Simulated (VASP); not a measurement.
# Hf (Pm-3n) in VASP: relaxation of cell and atoms with PBEsol

Aim: the relaxation of cell and atoms of Hf with PBEsol.

Everything below comes from runs of VASP 6.6.1. Logs are shortened: lines on timing, memory, paths and dates and some standing lists are left out, and cuts for length are marked.

**1. The cell of the first run**

Symmetry: Pm-3n, No. 223, cubic system. The conventional cell has a = 5.551 Å, b = 5.551 Å, c = 5.551 Å, α = 90.00°, β = 90.00°, γ = 90.00°. Within 4.1 Å of Hf (site symmetry m-3) lie 12 Hf at 3.10 Å. Within 3.7 Å of Hf (site symmetry -4m2) lie 14 Hf at 2.78 to 3.40 Å.

**2. Relaxation of cell and atoms, PBEsol**

INCAR

```
SYSTEM = Hf
PREC = Accurate
ENCUT = 600
EDIFF = 1E-6
ISMEAR = 0
SIGMA = 0.1
LREAL = .FALSE.
LASPH = .TRUE.
NELM = 100
ALGO = Fast
ISIF = 3
LWAVE = .FALSE.
LCHARG = .FALSE.
GGA = PS
IBRION = 2
NSW = 100
EDIFFG = -0.01
```

KPOINTS

```
Automatic mesh
0
G
  8 8 8
  0 0 0
```

POSCAR

```
Hf
1.0
    5.5505603071      0.0000000000      0.0000000000
    0.0000000000      5.5505603071      0.0000000000
    0.0000000000      0.0000000000      5.5505603071
Hf
8
Direct
    0.5000000000      0.5000000000      0.5000000000
    0.0000000000      0.0000000000      0.0000000000
    0.2500000000      0.0000000000      0.5000000000
    0.5000000000      0.2500000000      0.0000000000
    0.5000000000      0.7500000000      0.0000000000
    0.7500000000      0.0000000000      0.5000000000
    0.0000000000      0.5000000000      0.7500000000
    0.0000000000      0.5000000000      0.2500000000
```

Potentials or basis: VASP PAW PBE potentials, release 64 (Hf_pv).

Started as:

```sh
cat potpaw_PBE.64/Hf_pv/POTCAR > POTCAR
mpirun -np 1 vasp_std > vasp.out
```

OUTCAR:

```text
SYSTEM = Hf
   PREC = Accurate
   ENCUT = 600
   EDIFF = 1E-6
   ISMEAR = 0
   LREAL = .FALSE.
   LASPH = .TRUE.
   NELM = 100
   ISIF = 3
   GGA = PS
   IBRION = 2
   NSW = 100
   EDIFFG = -0.01

 ion  position               nearest neighbor table
   1  0.500  0.500  0.500-   3 3.10   4 3.10   5 3.10   6 3.10   7 3.10   8 3.10   4 3.10   5 3.10
                             3 3.10   6 3.10   7 3.10   8 3.10
   2  0.000  0.000  0.000-   3 3.10   4 3.10   5 3.10   6 3.10   7 3.10   8 3.10   3 3.10   6 3.10
                             7 3.10   8 3.10   4 3.10   5 3.10
   3  0.250  0.000  0.500-   6 2.78   6 2.78   1 3.10   2 3.10   1 3.10   2 3.10   8 3.40   5 3.40
                             4 3.40   5 3.40   4 3.40   7 3.40   8 3.40   7 3.40
   4  0.500  0.250  0.000-   5 2.78   5 2.78   1 3.10   1 3.10   2 3.10   2 3.10   8 3.40   3 3.40
                             3 3.40   6 3.40   6 3.40   7 3.40   7 3.40   8 3.40
   5  0.500  0.750  0.000-   4 2.78   4 2.78   1 3.10   1 3.10   2 3.10   2 3.10   8 3.40   3 3.40
                             3 3.40   6 3.40   6 3.40   7 3.40   7 3.40   8 3.40
   6  0.750  0.000  0.500-   3 2.78   3 2.78   1 3.10   2 3.10   1 3.10   2 3.10   8 3.40   4 3.40
                             4 3.40   5 3.40   5 3.40   7 3.40   8 3.40   7 3.40
   7  0.000  0.500  0.750-   8 2.78   8 2.78   1 3.10   2 3.10   2 3.10   1 3.10   3 3.40   4 3.40
                             5 3.40   3 3.40   6 3.40   6 3.40   4 3.40   5 3.40
   8  0.000  0.500  0.250-   7 2.78   7 2.78   1 3.10   2 3.10   2 3.10   1 3.10   3 3.40   4 3.40
                             5 3.40   3 3.40   6 3.40   6 3.40   4 3.40   5 3.40

  LATTYP: Found a simple cubic cell.
 ALAT       =     5.5505603071

  Lattice vectors:

 A1 = (   5.5505603071,   0.0000000000,   0.0000000000)
 A2 = (   0.0000000000,   5.5505603071,   0.0000000000)
 A3 = (   0.0000000000,   0.0000000000,   5.5505603071)

Analysis of symmetry for initial positions (statically):
=====================================================================
 Subroutine PRICEL returns:
 Original cell was already a primitive cell.

 Routine SETGRP: Setting up the symmetry group for a
 simple cubic supercell.

 Subroutine GETGRP returns: Found 48 space group operations
 (whereof 24 operations were pure point group operations)
 out of a pool of 48 trial point group operations.

The static configuration has the point symmetry T_h .
 The point group associated with its full space group is O_h .

Analysis of symmetry for dynamics (positions and initial velocities):
=====================================================================
 Subroutine PRICEL returns:
 Original cell was already a primitive cell.

 Routine SETGRP: Setting up the symmetry group for a
 simple cubic supercell.
[... 132 lines left out ...]
   EFERMI =   0.00;   METHOD = LEGACY
   ISMEAR =     0;   SIGMA  =   0.10  broadening in eV -4-tet -1-fermi 0-gaus
   EFERMI_NEDOS =   21; number of points for ismear=-14 and -15
   IALGO  =     68    algorithm
   IMIX   =      4    mixing-type and parameters
     AMIX     =   0.40;   BMIX     =  1.00
     AMIX_MAG =   1.60;   BMIX_MAG =  1.00
  volume/ion in A,a.u.               =      21.38       144.25
  Fermi-wavevector in a.u.,A,eV,Ry     =   1.270871  2.401597 21.974934  1.615112
  Thomas-Fermi vector in A             =   2.403834
   LORBIT       =      0    0 simple, 1 ext, 2 COOP (PROOUT), +10 PAW based schemes
   GGA     = PS    functional components
   LHFCALC =     F    Hartree Fock is set to
   AEXX    =    0.0000 exact exchange contribution
   IVDW    =     0    specifies the selected vdW correction
   LEPSILON=     F    determine dielectric tensor
   LRPA    =     F    only Hartree local field effects (RPA)
 conjugate gradient relaxation of ions
 non-spin polarized calculation
 RMM-DIIS sequential band-by-band and
 Gauss-broadening in eV      SIGMA  =   0.10
  energy-cutoff  :      600.00
  volume of cell :      171.01
 maximum number of plane-waves:      5832
 NGX is ok and might be reduce to    48

--------------------------------------- Ionic step        1  -------------------------------------------

 number of electron      80.0000014 magnetization

 Free energy of the ion-electron system (eV)
  ---------------------------------------------------
  ext. energy  EPLUGINS =         0.00000000
  ---------------------------------------------------
  free energy    TOTEN  =       -82.22250668 eV

  energy without entropy =      -82.13142278  energy(sigma->0) =      -82.17696473

------------------------ aborting loop because EDIFF is reached ----------------------------------------

  FORCE on cell =-STRESS in cart. coord.  units (eV):
  Direction    XX          YY          ZZ          XY          YZ          ZX
  --------------------------------------------------------------------------------------
  -------------------------------------------------------------------------------------
  Total       -0.1257560     -0.1257560     -0.1257560      0.0000000      0.0000000      0.0000000
  in kB       -1.1782261     -1.1782261     -1.1782261      0.0000000      0.0000000      0.0000000
  external PRESSURE =      -1.1782261 kB  Pullay stress =       0.0000000 kB
[... 71 lines left out ...]
--------------------------------------- Ionic step        3  -------------------------------------------

 number of electron      80.0000014 magnetization

 Free energy of the ion-electron system (eV)
  ---------------------------------------------------
  ext. energy  EPLUGINS =         0.00000000
  ---------------------------------------------------
  free energy    TOTEN  =       -82.22257929 eV

  energy without entropy =      -82.13184999  energy(sigma->0) =      -82.17721464

 E-fermi :   4.5449     XC(G=0): -11.5909

 val. band max:        4.5362868485   @ k =   0.5000   0.5000   0.2500
 cond. band min:       4.5478100896   @ k =   0.5000   0.5000   0.3750
 fundamental gap:      0.0115232411
 Fermi energy:         4.5448677217

 k-point     1 :       0.0000    0.0000    0.0000
  band No.  band energies     occupation
      1     -26.0154      2.00000
      2     -26.0154      2.00000
      3     -25.9013      2.00000
      4     -25.7016      2.00000
      5     -25.7016      2.00000
      6     -25.7016      2.00000
[... 1213 lines left out ...]
     47       6.0790      0.00000
     48       6.5266      0.00000

 [... further k-points ...]

------------------------ aborting loop because EDIFF is reached ----------------------------------------

  FORCE on cell =-STRESS in cart. coord.  units (eV):
  Direction    XX          YY          ZZ          XY          YZ          ZX
  --------------------------------------------------------------------------------------
  -------------------------------------------------------------------------------------
  Total        0.0302964      0.0302964      0.0302964      0.0000000      0.0000000      0.0000000
  in kB        0.2841819      0.2841819      0.2841819      0.0000000      0.0000000      0.0000000
  external PRESSURE =       0.2841819 kB  Pullay stress =       0.0000000 kB
[... 23 lines left out ...]
  FREE ENERGIE OF THE ION-ELECTRON SYSTEM (eV)
  ---------------------------------------------------
  free  energy   TOTEN  =       -82.2225792923 eV

  energy  without entropy=      -82.1318499938  energy(sigma->0) =      -82.17721464

 reached required accuracy - stopping structural energy minimisation
```

Run time: 5.5 min. Hardware: 1 thread of Intel Xeon 6975P-C (Granite Rapids), shared host; peak memory 0.5 GiB.

What came out:

| Quantity | Value |
| --- | --- |
| Free energy | -82.2226 eV |
| Relaxed volume | 21.35 Å³/atom |
| Relaxed cell | a = 5.548 Å, b = 5.548 Å, c = 5.548 Å, α = 90.00°, β = 90.00°, γ = 90.00° |
| Space group after relaxing (to 0.1 Å) | Pm-3n (No. 223) |
| Energy gained by relaxing | 0.0 meV/atom |
| Ionic steps | 3 |
| Pressure after relaxing | 0.0 GPa |
| Band gap on the k mesh | zero (bands 40 and 41 overlap by 0.54 eV) |

Final structure:
```cif
data_structure
_symmetry_space_group_name_H-M 'P 1'
_symmetry_Int_Tables_number 1
_cell_length_a 5.5484
_cell_length_b 5.5484
_cell_length_c 5.5484
_cell_angle_alpha 90.000
_cell_angle_beta 90.000
_cell_angle_gamma 90.000
_cell_volume 170.81
loop_
_atom_site_label
_atom_site_type_symbol
_atom_site_fract_x
_atom_site_fract_y
_atom_site_fract_z
_atom_site_occupancy
Hf1 Hf 0.50000 0.50000 0.50000 1
Hf2 Hf 0.00000 0.00000 0.00000 1
Hf3 Hf 0.25000 0.00000 0.50000 1
Hf4 Hf 0.50000 0.25000 0.00000 1
Hf5 Hf 0.50000 0.75000 0.00000 1
Hf6 Hf 0.75000 0.00000 0.50000 1
Hf7 Hf 0.00000 0.50000 0.75000 1
Hf8 Hf 0.00000 0.50000 0.25000 1
```

Levels at points of the mesh, in eV from the Fermi level:
```
           k point  band 37  band 38  band 39  band 40  band 41  band 42  band 43  band 44
(0.00, 0.00, 0.00)    -0.67    -0.67    -0.42    -0.42    -0.42    -0.14     0.13     0.13
(0.50, 0.00, 0.00)    -0.21    -0.21    -0.04    -0.04     0.16     0.16     0.45     0.45
(0.50, 0.50, 0.00)    -0.08    -0.08    -0.01     0.04     0.04     0.18     0.18     0.79
(0.50, 0.50, 0.50)     0.05     0.05     0.05     0.05     0.05     0.05     0.75     0.75
```

Caveat: the PAW data sets were made with another functional, which shifts forces and pressure a little; spin-orbit coupling is left out, which moves the levels of the heavy elements.
